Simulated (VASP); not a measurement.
**PbSe: phonons with PBE+D3(BJ)**

Crystal: PbSe.

```xyz
2
Lattice="0.0000 2.9707 2.9707 2.9707 0.0000 2.9707 2.9707 2.9707 0.0000" Properties=species:S:1:pos:R:3 pbc="T T T"
Pb    0.0000    0.0000    0.0000
Se    2.9707    2.9707    2.9707
```

- Program: VASP 6.6.1
- Task: phonons
- Functional: PBE
- Dispersion: D3(BJ)
- Potentials or basis: VASP PAW PBE potentials, release 64 (Pb_d, Se)
- Cutoff: 500 eV
- k mesh: 10 × 10 × 10
- Occupations: gaussian, width 0.01 eV
- Spin: no spin polarisation
- Dipole correction: no
- Further INCAR settings: ALGO = Normal; EDIFF = 1e-08; NBANDS = 17; IBRION = 6; POTIM = 0.015; NSW = 1

```
Highest phonon frequency at Γ, LO-TO splitting left out : 78 cm⁻¹
Dispersion energy per atom                              : -0.404 eV
```

Phonon frequencies in cm⁻¹ (negative: imaginary):
| q point | frequencies |
| --- | --- |
| (0.000, 0.000, 0.000) | 0 0 0 78 78 78 |

Wall time 2.4 min on 1 thread of Intel(R) Xeon(R) Processor (Emerald Rapids), with other jobs on the host, peak memory 0.33 GiB.

Caveat: the cell stands under pressure or tension, which shifts response properties.
